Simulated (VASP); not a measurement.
# Sb3Au (Im-3m) in VASP: single point with LDA

Aim: the single point of Sb3Au with LDA.

Program: VASP 6.6.1. These are calculated values, not measurements. Logs are shortened: lines on timing, memory, paths and dates and some standing lists are left out, and cuts for length are marked.

## Step 1: The cell of the first run

It takes space group Im-3m (No. 229, cubic). The conventional cell has a = 5.831 Å, b = 5.831 Å, c = 5.831 Å, α = 90.00°, β = 90.00°, γ = 90.00°. Sb (site symmetry 4/mmm) has 4 Sb at 2.92 Å and 2 Au at 2.92 Å within 3.8 Å. Au (site symmetry m-3m) has 6 Sb at 2.92 Å within 3.8 Å.

## Step 2: Single point, LDA

INCAR reads:

```
SYSTEM = Sb3Au
  ALGO = Normal
  EDIFF = 1E-6
  ENCUT = 500
  GGA = CA
  GGA_COMPAT = .FALSE.
  ISIF = 2
  ISMEAR = -1
  LASPH = .TRUE.
  LCHARG = .FALSE.
  LREAL = .FALSE.
  LWAVE = .FALSE.
  NBANDS = 21
  NELM = 120
  PREC = Accurate
  SIGMA = 0.1
```

KPOINTS reads:

```
k-points
0
G
  5 5 5
  0 0 0
```

POSCAR reads:

```
Sb3Au
1.0
   -2.9154007731      2.9154007731      2.9154007731
    2.9154007731     -2.9154007731      2.9154007731
    2.9154007731      2.9154007731     -2.9154007731
Sb Au
3 1
Direct
    0.0000000000      0.5000000000      0.5000000000
    0.5000000000      0.0000000000      0.5000000000
    0.5000000000      0.5000000000      0.0000000000
    0.0000000000      0.0000000000      0.0000000000
```

Potentials or basis: VASP PAW LDA potentials, release 64 (Sb, Au).

Command:

```console
$ cat potpaw_LDA.64/Sb/POTCAR potpaw_LDA.64/Au/POTCAR > POTCAR
$ mpirun -np 1 vasp_std > vasp.out
```

OUTCAR:

```text
SYSTEM = Sb3Au
   EDIFF = 1E-6
   ENCUT = 500
   GGA = CA
   ISIF = 2
   ISMEAR = -1
   LASPH = .TRUE.
   LREAL = .FALSE.
   NELM = 120
   PREC = Accurate

 ion  position               nearest neighbor table
   1  0.000  0.500  0.500-   2 2.92   3 2.92   4 2.92   4 2.92   3 2.92   2 2.92
   2  0.500  0.000  0.500-   1 2.92   3 2.92   4 2.92   3 2.92   4 2.92   1 2.92
   3  0.500  0.500  0.000-   1 2.92   2 2.92   4 2.92   2 2.92   1 2.92   4 2.92
   4  0.000  0.000  0.000-   1 2.92   2 2.92   3 2.92   1 2.92   2 2.92   3 2.92

  LATTYP: Found a body centered cubic cell.
 ALAT       =     5.8308015462

  Lattice vectors:

 A1 = (  -2.9154007731,   2.9154007731,   2.9154007731)
 A2 = (   2.9154007731,  -2.9154007731,   2.9154007731)
 A3 = (   2.9154007731,   2.9154007731,  -2.9154007731)

Analysis of symmetry for initial positions (statically):
=====================================================================
 Subroutine PRICEL returns:
 Original cell was already a primitive cell.

 Routine SETGRP: Setting up the symmetry group for a
 body centered cubic supercell.

 Subroutine GETGRP returns: Found 48 space group operations
 (whereof 48 operations were pure point group operations)
 out of a pool of 48 trial point group operations.

The static configuration has the point symmetry O_h .

Analysis of symmetry for dynamics (positions and initial velocities):
=====================================================================
 Subroutine PRICEL returns:
 Original cell was already a primitive cell.

 Routine SETGRP: Setting up the symmetry group for a
 body centered cubic supercell.

 Subroutine GETGRP returns: Found 48 space group operations
 (whereof 48 operations were pure point group operations)
 out of a pool of 48 trial point group operations.

The dynamic configuration has the point symmetry O_h .

 Subroutine INISYM returns: Found 48 space group operations
 (whereof 48 operations are pure point group operations),
 and found     1 'primitive' translations

----------------------------------------------------------------------------------------

                                     Primitive cell

  volume of cell :      99.1185

  direct lattice vectors                    reciprocal lattice vectors
    -2.915400773  2.915400773  2.915400773     0.000000000  0.171503007  0.171503007
     2.915400773 -2.915400773  2.915400773     0.171503007  0.000000000  0.171503007
     2.915400773  2.915400773 -2.915400773     0.171503007  0.171503007  0.000000000

  length of vectors
     5.049622263  5.049622263  5.049622263     0.242541879  0.242541879  0.242541879

  position of ions in fractional coordinates (direct lattice)
     0.000000000  0.500000000  0.500000000
     0.500000000  0.000000000  0.500000000
     0.500000000  0.500000000  0.000000000
     0.000000000  0.000000000  0.000000000

  ion indices of the primitive-cell ions
   primitive index   ion index
                 1           1
                 2           2
                 3           3
                 4           4

----------------------------------------------------------------------------------------

 KPOINTS: k-points

Automatic generation of k-mesh.
 Grid dimensions read from file:
 generate k-points for:    5    5    5

 Generating k-lattice:

  Cartesian coordinates                     Fractional coordinates (reciprocal lattice)
     0.000000000  0.034300601  0.034300601     0.200000000  0.000000000  0.000000000
     0.034300601  0.000000000  0.034300601     0.000000000  0.200000000  0.000000000
     0.034300601  0.034300601  0.000000000     0.000000000  0.000000000  0.200000000

  Length of vectors
     0.048508376  0.048508376  0.048508376

  Shift w.r.t. Gamma in fractional coordinates (k-lattice)
     0.000000000  0.000000000  0.000000000

 Subroutine IBZKPT returns following result:
 ===========================================

 Found     10 irreducible k-points:

 Following reciprocal coordinates:
            Coordinates               Weight
  0.000000  0.000000  0.000000      1.000000
  0.200000  0.000000  0.000000     12.000000
  0.400000  0.000000  0.000000     12.000000
  0.200000  0.200000  0.000000     24.000000
  0.400000  0.200000  0.000000     24.000000
  0.200000  0.200000  0.200000      8.000000
 -0.200000  0.200000  0.200000      6.000000
 -0.400000  0.400000  0.200000     24.000000
 -0.400000 -0.400000  0.200000      8.000000
 -0.400000  0.400000  0.400000      6.000000
   k-points           NKPTS =     10   k-points in BZ     NKDIM =     10   number of bands    NBANDS=     21
   number of dos      NEDOS =    301   number of ions     NIONS =      4
   total plane-waves  NPLWV =  64000
   dimension x,y,z NGX =    40 NGY =   40 NGZ =   40
   dimension x,y,z NGXF=    80 NGYF=   80 NGZF=   80
   ions per type =               3   1
   NGX,Y,Z   is equivalent  to a cutoff of  13.17, 13.17, 13.17 a.u.
   NGXF,Y,Z  is equivalent  to a cutoff of  26.34, 26.34, 26.34 a.u.
 SYSTEM =  Sb3Au
   PREC   = accura    normal or accurate (medium, high low for compatibility)
   ISTART =      0    job   : 0-new  1-cont  2-samecut
   ICHARG =      2    charge: 1-file 2-atom 10-const
   ISPIN  =      1    spin polarized calculation?
   LNONCOLLINEAR =      F non collinear calculations
   LSORBIT =      F    spin-orbit coupling
   LASPH  =      T    aspherical Exc in radial PAW
   ENCUT  =  500.0 eV  36.75 Ry    6.06 a.u.   9.21  9.21  9.21*2*pi/ulx,y,z
   NELM   =    120;   NELMIN=  2; NELMDL= -5     # of ELM steps
   EDIFF  = 0.1E-05   stopping-criterion for ELM
   LREAL  =      F    real-space projection
   EDIFFG = 0.1E-04   stopping-criterion for IOM
   NSW    =      0    number of steps for IOM
   IBRION =     -1    ionic relax: 0-MD 1-quasi-New 2-CG
   NFREE  =      0    steps in history (QN), initial steepest desc. (CG)
   ISIF   =      2    stress and relaxation
   ISYM   =      2    0-nonsym 1-usesym 2-fastsym
   POTIM  = 0.5000    time-step for ionic-motion
   TEBEG  =    0.0;   TEEND  =   0.0 temperature during run
   PSTRESS=    0.0 pullay stress
   NELECT =      26.0000    total number of electrons
   NUPDOWN=      -1.0000    fix difference up-down
   EMIN   =  10.00;   EMAX   =-10.00  energy-range for DOS
   EFERMI =   0.00;   METHOD = LEGACY
   ISMEAR =    -1;   SIGMA  =   0.10  broadening in eV -4-tet -1-fermi 0-gaus
   EFERMI_NEDOS =   21; number of points for ismear=-14 and -15
   IALGO  =     38    algorithm
   IMIX   =      4    mixing-type and parameters
     AMIX     =   0.40;   BMIX     =  1.00
     AMIX_MAG =   1.60;   BMIX_MAG =  1.00
  volume/ion in A,a.u.               =      24.78       167.22
  Fermi-wavevector in a.u.,A,eV,Ry     =   1.047967  1.980371 14.942397  1.098235
  Thomas-Fermi vector in A             =   2.182869
   LORBIT       =      0    0 simple, 1 ext, 2 COOP (PROOUT), +10 PAW based schemes
   GGA     = CA    functional components
   LHFCALC =     F    Hartree Fock is set to
   AEXX    =    0.0000 exact exchange contribution
   IVDW    =     0    specifies the selected vdW correction
   LEPSILON=     F    determine dielectric tensor
   LRPA    =     F    only Hartree local field effects (RPA)
 non-spin polarized calculation
  energy-cutoff  :      500.00
  volume of cell :       99.12
 maximum number of plane-waves:      2525
 NGX is ok and might be reduce to    40

 number of electron      26.0000002 magnetization

 Free energy of the ion-electron system (eV)
  ---------------------------------------------------
  ext. energy  EPLUGINS =         0.00000000
  ---------------------------------------------------
  free energy    TOTEN  =       -18.84255363 eV

  energy without entropy =      -18.78671768  energy(sigma->0) =      -18.81463565

 E-fermi :   8.0152     XC(G=0): -10.6629

 val. band max:        7.9099506858   @ k =   0.2000   0.0000   0.0000
 cond. band min:       8.4249339282   @ k =   0.2000   0.2000   0.0000
 fundamental gap:      0.5149832424
 Fermi energy:         8.0152235736

 k-point     1 :       0.0000    0.0000    0.0000
  band No.  band energies     occupation
      1      -4.5940      2.00000
      2       0.6622      2.00000
      3       0.6622      2.00000
      4       3.7591      2.00000
      5       3.7591      2.00000
      6       3.7591      2.00000
[... 13 lines left out ...]
     20      13.7147      0.00000
     21      13.7147      0.00000

 k-point     2 :       0.2000    0.0000    0.0000
  band No.  band energies     occupation
      1      -4.2682      2.00000
      2      -0.2037      2.00000
      3       0.5029      2.00000
      4       3.2643      2.00000
      5       3.4149      2.00000
      6       3.7628      2.00000
[... 13 lines left out ...]
     20      13.3441      0.00000
     21      14.2132      0.00000

 k-point     3 :       0.4000    0.0000    0.0000
  band No.  band energies     occupation
      1      -3.3615      2.00000
      2      -1.7356      2.00000
      3       0.3113      2.00000
      4       2.6617      2.00000
      5       2.8563      2.00000
      6       3.0471      2.00000
[... 13 lines left out ...]
     20      14.6952      0.00000
     21      14.9146      0.00000
[... 121 lines left out ...]
 k-point     9 :      -0.4000   -0.4000    0.2000
  band No.  band energies     occupation
      1      -2.4550      2.00000
      2      -2.4550      2.00000
      3      -0.0334      2.00000
      4       2.9257      2.00000
      5       2.9257      2.00000
      6       3.5165      2.00000
[... 13 lines left out ...]
     20      15.4020      0.00000
     21      15.4020      0.00000

 k-point    10 :      -0.4000    0.4000    0.4000
  band No.  band energies     occupation
      1      -2.6453      2.00000
      2      -2.2328      2.00000
      3       0.6269      2.00000
      4       2.5798      2.00000
      5       2.5798      2.00000
      6       3.1249      2.00000
[... 13 lines left out ...]
     20      15.1952      0.00000
     21      15.1952      0.00000

------------------------ aborting loop because EDIFF is reached ----------------------------------------

  FORCE on cell =-STRESS in cart. coord.  units (eV):
  Direction    XX          YY          ZZ          XY          YZ          ZX
  --------------------------------------------------------------------------------------
  -------------------------------------------------------------------------------------
  Total        0.1803538      0.1803538      0.1803538      0.0000000      0.0000000     -0.0000000
  in kB        2.9152857      2.9152857      2.9152857      0.0000000      0.0000000     -0.0000000
  external PRESSURE =       2.9152857 kB  Pullay stress =       0.0000000 kB

 VOLUME and BASIS-vectors are now :
 -----------------------------------------------------------------------------
  energy-cutoff  :      500.00
  volume of cell :       99.12
      direct lattice vectors                 reciprocal lattice vectors
    -2.915400773  2.915400773  2.915400773     0.000000000  0.171503007  0.171503007
     2.915400773 -2.915400773  2.915400773     0.171503007  0.000000000  0.171503007
     2.915400773  2.915400773 -2.915400773     0.171503007  0.171503007  0.000000000

 POSITION                                       TOTAL-FORCE (eV/Angst)
 -----------------------------------------------------------------------------------
      2.91540      0.00000      0.00000        -0.000000     -0.000000      0.000000
      0.00000      2.91540      0.00000         0.000000      0.000000     -0.000000
      0.00000      0.00000      2.91540         0.000000     -0.000000     -0.000000
      0.00000      0.00000      0.00000         0.000000     -0.000000      0.000000
 -----------------------------------------------------------------------------------
    total drift:                               -0.000000      0.000000      0.000000

  FREE ENERGIE OF THE ION-ELECTRON SYSTEM (eV)
  ---------------------------------------------------
  free  energy   TOTEN  =       -18.8425536265 eV

  energy  without entropy=      -18.7867176820  energy(sigma->0) =      -18.81463565
```

Wall time 22 s (1 thread of Intel Xeon 8481C, shared host); peak memory 0.2 GiB.

Results:

```yaml
Free_energy: -18.8426 eV
Pressure: 0.3 GPa
Band_gap_on_the_k_mesh: zero (bands 13 and 14 overlap by 3.20 eV)
```

Caveat: spin-orbit coupling is left out, which moves the levels of the heavy elements.

The gap in the log of VASP goes by the Fermi energy; the results here count the filled bands.